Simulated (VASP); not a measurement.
# Ba2Os (I4/mmm) in VASP: notebook

Ba2Os is run at these levels: PBEsol+D4, RPBE; tasks: relaxation of cell and atoms.

Program: VASP 6.6.1. These are calculated values, not measurements. Logs are shortened: lines on timing, memory, paths and dates and some standing lists are left out, and cuts for length are marked.

## 1. The cell of the first run

The structure is tetragonal, space group I4/mmm (No. 139). Conventional cell: a = 4.158 Å, b = 4.158 Å, c = 14.793 Å, α = 90.00°, β = 90.00°, γ = 90.00°. Os (site symmetry 4/mmm) has 8 Ba at 3.51 Å and 4 Os at 4.16 Å within 4.6 Å. Ba (site symmetry 4mm) has 4 Os at 3.51 Å and 9 Ba at 3.85 to 4.61 Å within 4.7 Å.

## 2. Relaxation of cell and atoms, PBEsol+D4

INCAR

```
SYSTEM = Ba2Os
PREC = Accurate ; ENCUT = 560
EDIFF = 1E-7 ; ISMEAR = -1
SIGMA = 0.1 ; LREAL = .FALSE.
LASPH = .TRUE. ; NELM = 120
ALGO = Normal ; ISIF = 3
LWAVE = .FALSE. ; LCHARG = .FALSE.
GGA = PS ; IVDW = 13
IBRION = 2 ; NSW = 60
EDIFFG = -0.01 ; GGA_COMPAT = .FALSE.
NELMIN = 4
```

KPOINTS

```
Automatic mesh
0
G
  5 5 5
  0 0 0
```

POSCAR

```
Ba2Os
1.0
    0.0000000000      4.1576432700      0.0000000000
    4.1576432700      0.0000000000      0.0000000000
    2.0788221400      2.0788221400     -7.3965566500
Os Ba
1 2
Direct
    0.0000000000      0.0000000000      0.0000000000
    0.3700000000      0.3700000000      0.2600000000
    0.6300000000      0.6300000000      0.7400000000
```

Potentials or basis: VASP PAW PBE potentials, release 64 (Os_sv_GW, Ba_sv).

Started as:

```
cat potpaw_PBE.64/Os_sv_GW/POTCAR potpaw_PBE.64/Ba_sv/POTCAR > POTCAR
mpirun -np 1 vasp_std > vasp.out
```

OUTCAR:

```text
SYSTEM = Ba2Os
   PREC = Accurate
   ENCUT = 560
   EDIFF = 1E-7
   ISMEAR = -1
   LREAL = .FALSE.
   LASPH = .TRUE.
   NELM = 120
   ISIF = 3
   GGA = PS
   IVDW = 13
   IBRION = 2
   NSW = 60
   EDIFFG = -0.01
   NELMIN = 4

 ion  position               nearest neighbor table
   1  0.000  0.000  0.000-   3 3.51   2 3.51   3 3.51   2 3.51   2 3.51   3 3.51   3 3.51   2 3.51

   2  0.370  0.370  0.260-   1 3.51   1 3.51   1 3.51   1 3.51   3 3.85   3 4.61   3 4.61   3 4.61
                             3 4.61
   3  0.630  0.630  0.740-   1 3.51   1 3.51   1 3.51   1 3.51   2 3.85   2 4.61   2 4.61   2 4.61
                             2 4.61

  LATTYP: Found a body centered tetragonal cell.
 ALAT       =     4.1576432700
 C/A-ratio  =     3.5580525647

  Lattice vectors:

 A1 = (  -2.0788221400,   2.0788211300,   7.3965566500)
 A2 = (   2.0788211300,  -2.0788221400,   7.3965566500)
 A3 = (   2.0788221400,   2.0788221400,  -7.3965566500)

Analysis of symmetry for initial positions (statically):
=====================================================================
 Subroutine PRICEL returns:
 Original cell was already a primitive cell.

 Routine SETGRP: Setting up the symmetry group for a
 body centered tetragonal supercell.

 Subroutine GETGRP returns: Found 16 space group operations
 (whereof 16 operations were pure point group operations)
 out of a pool of 16 trial point group operations.

The static configuration has the point symmetry D_4h.

Analysis of symmetry for dynamics (positions and initial velocities):
=====================================================================
 Subroutine PRICEL returns:
 Original cell was already a primitive cell.

 Routine SETGRP: Setting up the symmetry group for a
 body centered tetragonal supercell.

 Subroutine GETGRP returns: Found 16 space group operations
 (whereof 16 operations were pure point group operations)
 out of a pool of 16 trial point group operations.

The dynamic configuration has the point symmetry D_4h.

 Subroutine INISYM returns: Found 16 space group operations
 (whereof 16 operations are pure point group operations),
 and found     1 'primitive' translations

----------------------------------------------------------------------------------------

                                     Primitive cell

  volume of cell :     127.8569

  direct lattice vectors                    reciprocal lattice vectors
     0.000000000  4.157643270  0.000000000     0.000000000  0.240520876  0.067599039
     4.157643270  0.000000000  0.000000000     0.240520876  0.000000000  0.067599039
     2.078822140  2.078822140 -7.396556650     0.000000000  0.000000000 -0.135198045

  length of vectors
     4.157643270  4.157643270  7.959400308     0.249839792  0.249839792  0.135198045

  position of ions in fractional coordinates (direct lattice)
     0.000000000  0.000000000  0.000000000
     0.370000000  0.370000000  0.260000000
     0.630000000  0.630000000  0.740000000

  ion indices of the primitive-cell ions
   primitive index   ion index
                 1           1
                 2           2
                 3           3

----------------------------------------------------------------------------------------

 KPOINTS: Automatic mesh

Automatic generation of k-mesh.
 Grid dimensions read from file:
 generate k-points for:    5    5    5

 Generating k-lattice:

  Cartesian coordinates                     Fractional coordinates (reciprocal lattice)
     0.000000000  0.048104175  0.013519808     0.200000000  0.000000000  0.000000000
     0.048104175  0.000000000  0.013519808     0.000000000  0.200000000  0.000000000
     0.000000000  0.000000000 -0.027039609     0.000000000  0.000000000  0.200000000

  Length of vectors
     0.049967958  0.049967958  0.027039609

  Shift w.r.t. Gamma in fractional coordinates (k-lattice)
     0.000000000  0.000000000  0.000000000

 Subroutine IBZKPT returns following result:
 ===========================================

 Found     18 irreducible k-points:

 Following reciprocal coordinates:
            Coordinates               Weight
  0.000000  0.000000  0.000000      1.000000
  0.200000  0.000000  0.000000      8.000000
  0.400000  0.000000  0.000000      8.000000
  0.200000  0.200000  0.000000      8.000000
  0.400000  0.200000  0.000000     16.000000
 -0.400000  0.200000  0.000000     16.000000
[... 10 lines left out ...]
  0.000000  0.000000  0.400000      2.000000
 -0.200000  0.000000  0.400000      4.000000
   k-points           NKPTS =     18   k-points in BZ     NKDIM =     18   number of bands    NBANDS=     22
   number of dos      NEDOS =    301   number of ions     NIONS =      3
   total plane-waves  NPLWV =  65536
   dimension x,y,z NGX =    32 NGY =   32 NGZ =   64
   dimension x,y,z NGXF=    64 NGYF=   64 NGZF=  128
   ions per type =               1   2
   NGX,Y,Z   is equivalent  to a cutoff of  12.80, 12.80, 13.37 a.u.
   NGXF,Y,Z  is equivalent  to a cutoff of  25.59, 25.59, 26.74 a.u.
 SYSTEM =  Ba2Os
   PREC   = accura    normal or accurate (medium, high low for compatibility)
   ISTART =      0    job   : 0-new  1-cont  2-samecut
   ICHARG =      2    charge: 1-file 2-atom 10-const
   ISPIN  =      1    spin polarized calculation?
   LNONCOLLINEAR =      F non collinear calculations
   LSORBIT =      F    spin-orbit coupling
   LASPH  =      T    aspherical Exc in radial PAW
   ENCUT  =  560.0 eV  41.16 Ry    6.42 a.u.   8.02  8.02 15.36*2*pi/ulx,y,z
   NELM   =    120;   NELMIN=  4; NELMDL= -5     # of ELM steps
   EDIFF  = 0.1E-06   stopping-criterion for ELM
   LREAL  =      F    real-space projection
   EDIFFG = -.1E-01   stopping-criterion for IOM
   NSW    =     60    number of steps for IOM
   IBRION =      2    ionic relax: 0-MD 1-quasi-New 2-CG
   NFREE  =      1    steps in history (QN), initial steepest desc. (CG)
   ISIF   =      3    stress and relaxation
   ISYM   =      2    0-nonsym 1-usesym 2-fastsym
   POTIM  = 0.5000    time-step for ionic-motion
   TEBEG  =    0.0;   TEEND  =   0.0 temperature during run
   PSTRESS=    0.0 pullay stress
   NELECT =      36.0000    total number of electrons
   NUPDOWN=      -1.0000    fix difference up-down
   EMIN   =  10.00;   EMAX   =-10.00  energy-range for DOS
   EFERMI =   0.00;   METHOD = LEGACY
   ISMEAR =    -1;   SIGMA  =   0.10  broadening in eV -4-tet -1-fermi 0-gaus
   EFERMI_NEDOS =   21; number of points for ismear=-14 and -15
   IALGO  =     38    algorithm
   IMIX   =      4    mixing-type and parameters
     AMIX     =   0.40;   BMIX     =  1.00
     AMIX_MAG =   1.60;   BMIX_MAG =  1.00
  volume/ion in A,a.u.               =      42.62       287.61
  Fermi-wavevector in a.u.,A,eV,Ry     =   1.073003  2.027682 15.664873  1.151336
  Thomas-Fermi vector in A             =   2.208790
   LORBIT       =      0    0 simple, 1 ext, 2 COOP (PROOUT), +10 PAW based schemes
   GGA     = PS    functional components
   LHFCALC =     F    Hartree Fock is set to
   AEXX    =    0.0000 exact exchange contribution
   IVDW    =    13    specifies the selected vdW correction
   LEPSILON=     F    determine dielectric tensor
   LRPA    =     F    only Hartree local field effects (RPA)
 conjugate gradient relaxation of ions
 non-spin polarized calculation
  energy-cutoff  :      560.00
  volume of cell :      127.86
 maximum number of plane-waves:      3871
   NGX = 17   NGY = 17   NGZ = 31

--------------------------------------- Ionic step        1  -------------------------------------------

 number of electron      36.0000002 magnetization

 Free energy of the ion-electron system (eV)
  ---------------------------------------------------
  ext. energy  EPLUGINS =         0.00000000
  ---------------------------------------------------
  free energy    TOTEN  =       -14.57864081 eV

  energy without entropy =      -14.40999360  energy(sigma->0) =      -14.49431721

 E-fermi :   2.4503     XC(G=0):  -8.6870

 val. band max:        2.4501260059   @ k =  -0.2000   0.0000   0.2000
 cond. band min:       2.4796714660   @ k =  -0.4000   0.4000   0.0000
 fundamental gap:      0.0295454601
 Fermi energy:         2.4502898866

 k-point     1 :       0.0000    0.0000    0.0000
  band No.  band energies     occupation
      1     -82.1620      2.00000
      2     -41.5440      2.00000
      3     -41.5440      2.00000
      4     -41.4476      2.00000
      5     -25.5006      2.00000
      6     -25.4404      2.00000
[... 555 lines left out ...]
  FREE ENERGIE OF THE ION-ELECTRON SYSTEM (eV)
  ---------------------------------------------------
  free  energy   TOTEN  =       -15.9123884767 eV

  energy  without entropy=      -15.8236335530  energy(sigma->0) =      -15.86801101

[... ionic steps 4 to 14 ...]

--------------------------------------- Ionic step       15  -------------------------------------------

 number of electron      36.0000001 magnetization

------------------------ aborting loop because EDIFF is reached ----------------------------------------

  DFT-D4 for vdW energy calculation

  Edisp (eV):   -0.50807
[... 30 lines left out ...]
  energy  without entropy=      -15.8680292088  energy(sigma->0) =      -15.91333402

--------------------------------------- Ionic step       16  -------------------------------------------

 number of electron      36.0000001 magnetization

 E-fermi :   4.2560     XC(G=0):  -9.9833

 val. band max:        4.1850134020   @ k =  -0.4000   0.4000   0.0000
 cond. band min:       4.2889539202   @ k =   0.4000   0.4000   0.0000
 fundamental gap:      0.1039405182
 Fermi energy:         4.2559512506

 k-point     1 :       0.0000    0.0000    0.0000
  band No.  band energies     occupation
      1     -80.3947      2.00000
      2     -39.7849      2.00000
      3     -39.7849      2.00000
      4     -39.7129      2.00000
      5     -23.3756      2.00000
      6     -23.2096      2.00000
[... 477 lines left out ...]
  energy  without entropy=      -15.8694272760  energy(sigma->0) =      -15.91414773

--------------------------------------- Ionic step       17  -------------------------------------------

 number of electron      36.0000001 magnetization

 Free energy of the ion-electron system (eV)
  ---------------------------------------------------
  ext. energy  EPLUGINS =         0.00000000
  ---------------------------------------------------
  free energy    TOTEN  =       -15.44737369 eV

  energy without entropy =      -15.36021161  energy(sigma->0) =      -15.40379265

 E-fermi :   4.2880     XC(G=0): -10.0088

 val. band max:        4.2181825059   @ k =  -0.4000   0.4000   0.0000
 cond. band min:       4.3171549226   @ k =   0.4000   0.4000   0.0000
 fundamental gap:      0.0989724167
 Fermi energy:         4.2879626628

 k-point     1 :       0.0000    0.0000    0.0000
  band No.  band energies     occupation
      1     -80.3646      2.00000
      2     -39.7541      2.00000
      3     -39.7541      2.00000
      4     -39.6838      2.00000
      5     -23.3490      2.00000
      6     -23.1772      2.00000
[... 473 lines left out ...]
  FREE ENERGIE OF THE ION-ELECTRON SYSTEM (eV)
  ---------------------------------------------------
  free  energy   TOTEN  =       -15.9591056146 eV

  energy  without entropy=      -15.8719435272  energy(sigma->0) =      -15.91552457

 reached required accuracy - stopping structural energy minimisation
```

It took 11 min on 1 thread of AMD EPYC 7R13 (Zen 3), shared host; peak memory 0.28 GiB.

Results:

```yaml
Free_energy: -15.9591 eV
Relaxed_volume: 31.03 Å³/atom
Relaxed_cell: a = 3.680 Å, b = 3.680 Å, c = 7.352 Å, α = 75.51°, β = 75.51°, γ = 90.00°
Space_group_after_relaxing_to_0.1_Å: I4/mmm (No. 139)
Energy_gained_by_relaxing: 335.7 meV/atom
Ionic_steps: 17
Pressure_after_relaxing: 0.0 GPa
Largest_force_after_relaxing: 0.006 eV/Å
Band_gap_on_the_k_mesh: zero (bands 18 and 19 overlap by 0.15 eV)
Dispersion_energy_per_atom: -0.171 eV
```

Forces in eV/Å, atoms in the order of the input:
```
Os   0.000  0.000  0.000
Ba   0.000  0.000 -0.006
Ba   0.000  0.000  0.006
```

Step by step:
```tsv
step	energy change (eV)	largest force (eV/Å)	pressure (GPa)	volume (Å³)
1	0.0000	0.8791	-5.20	127.86
2	-0.8865	0.2813	-3.14	103.93
3	-0.9605	0.0626	-1.50	99.18
4	-0.9058	0.9701	3.42	90.10
5	-0.9755	0.2903	-0.34	96.49
6	-0.9757	0.3431	-0.06	95.92
7	-0.9980	0.2002	0.07	94.76
8	-1.0063	0.0715	0.18	93.54
9	-1.0063	0.0615	0.19	93.43
10	-1.0064	0.0205	-0.21	94.13
11	-1.0067	0.0192	-0.03	93.79
12	-1.0067	0.0179	-0.03	93.80
13	-1.0066	0.0015	-0.13	93.96
14	-1.0067	0.0169	-0.04	93.81
15	-1.0068	0.0159	-0.03	93.74
16	-1.0070	0.0127	-0.03	93.52
17	-1.0072	0.0059	-0.02	93.10
```

Final structure:
```xyz
3
Lattice="0.0000 3.6796 0.0000 3.6796 0.0000 0.0000 1.8398 1.8398 -6.8758" Properties=species:S:1:pos:R:3 pbc="T T T"
Os    1.8398    1.8398   -6.8758
Ba    1.8398    1.8398   -1.7813
Ba    3.6796    3.6796   -5.0945
```

Levels at points of the mesh, in eV from the Fermi level:
```csv
k point,band 15,band 16,band 17,band 18,band 19,band 20,band 21,band 22
"(0.00, 0.00, 0.00)",-1.67,-0.66,-0.25,-0.25,-0.22,0.67,1.20,2.80
```

Caveat: the volume moved by over 15 % at a fixed basis, so the end points are rough; the PAW data sets were made with another functional, which shifts forces and pressure a little; spin-orbit coupling is left out, which moves the levels of the heavy elements.

## 3. Relaxation of cell and atoms, RPBE

INCAR

```
PREC     = Accurate       # precision mode
ENCUT    = 560            # plane-wave cutoff, eV
EDIFF    = 1E-7           # SCF threshold, eV
ISMEAR   = -1             # smearing method
SIGMA    = 0.1            # smearing width, eV
LREAL    = F              # projectors in reciprocal space
LASPH    = T              # aspherical terms in the spheres
NELM     = 120            # most SCF steps
ALGO     = Normal         # electronic algorithm
ISIF     = 3              # what is computed and relaxed
LWAVE    = F              # write WAVECAR
LCHARG   = F              # write CHGCAR
GGA      = RP             # functional
IBRION   = 2              # ionic algorithm
NSW      = 60             # ionic steps
EDIFFG   = -0.01          # ionic threshold
GGA_COMPAT= F            
NELMIN   = 4
```

KPOINTS

```
Automatic mesh
0
Gamma
  5 5 5
```

POSCAR is that of step 2.

Potentials or basis: VASP PAW PBE potentials, release 64 (Os_sv_GW, Ba_sv).

Started as:

```
cat potpaw_PBE.64/Os_sv_GW/POTCAR potpaw_PBE.64/Ba_sv/POTCAR > POTCAR
mpirun -np 1 vasp_std > vasp.out
```

It took 21 min on 1 thread of AMD EPYC 7R13 (Zen 3), shared host; peak memory 0.27 GiB.

Results (log left out):

```
Free energy                           : -12.8488 eV
Relaxed volume                        : 39.86 Å³/atom
Relaxed cell                          : a = 3.864 Å, b = 3.864 Å, c = 8.460 Å, α = 76.80°, β = 76.80°, γ = 90.00°
Space group after relaxing (to 0.1 Å) : I4/mmm (No. 139)
Energy gained by relaxing             : 132.9 meV/atom
Ionic steps                           : 18
Pressure after relaxing               : 0.0 GPa
Largest force after relaxing          : 0.005 eV/Å
Band gap on the k mesh                : zero (bands 18 and 19 overlap by 0.11 eV)
```

Forces in eV/Å, atoms in the order of the input:
```
Os   0.000  0.000  0.000
Ba   0.000  0.000  0.005
Ba   0.000  0.000 -0.005
```

The path:
| step | energy change (eV) | largest force (eV/Å) | pressure (GPa) | volume (Å³) |
| --- | --- | --- | --- | --- |
| 1 | 0.0000 | 0.9595 | -3.69 | 127.86 |
| 2 | -0.3145 | 0.2573 | -0.48 | 110.53 |
| 3 | -0.3195 | 0.1257 | 0.18 | 108.41 |
| 4 | -0.3304 | 0.1538 | 0.22 | 108.67 |
| 5 | -0.3507 | 0.2282 | 0.37 | 109.37 |
| 6 | -0.3340 | 0.3103 | 0.72 | 110.32 |
| 7 | -0.3548 | 0.2508 | 0.49 | 109.70 |
| 8 | -0.3653 | 0.2569 | 0.25 | 111.47 |
| 9 | -0.3830 | 0.2694 | -0.42 | 116.89 |
| 10 | -0.3943 | 0.0755 | 0.06 | 116.78 |
| 11 | -0.3952 | 0.0018 | 0.23 | 116.73 |
| 12 | -0.3967 | 0.0087 | 0.11 | 117.86 |
| 13 | -0.3973 | 0.0214 | -0.02 | 119.23 |
| 14 | -0.3983 | 0.0098 | -0.08 | 119.72 |
| 15 | -0.3984 | 0.0257 | -0.12 | 119.98 |
| 16 | -0.3984 | 0.0226 | -0.10 | 119.92 |
| 17 | -0.3985 | 0.0080 | 0.09 | 119.33 |
| 18 | -0.3986 | 0.0048 | 0.01 | 119.57 |

Final structure:
```
Os Ba
1.0
     0.00000    3.86435    0.00000
     3.86435    0.00000    0.00000
     1.93217    1.93217   -8.00702
Os Ba
1 2
Direct
  0.00000 0.00000 0.00000
  0.38612 0.38612 0.22775
  0.61388 0.61388 0.77225
```

Levels at points of the mesh, in eV from the Fermi level:
```csv
k point,band 14,band 15,band 16,band 17,band 18,band 19,band 20,band 21,band 22
"(0.00, 0.00, 0.00)",-1.91,-1.29,-0.50,-0.14,-0.11,-0.11,0.02,1.31,2.62
```

Caveat: the PAW data sets were made with another functional, which shifts forces and pressure a little; spin-orbit coupling is left out, which moves the levels of the heavy elements.

The gap in the log of VASP goes by the Fermi energy; the results here count the filled bands.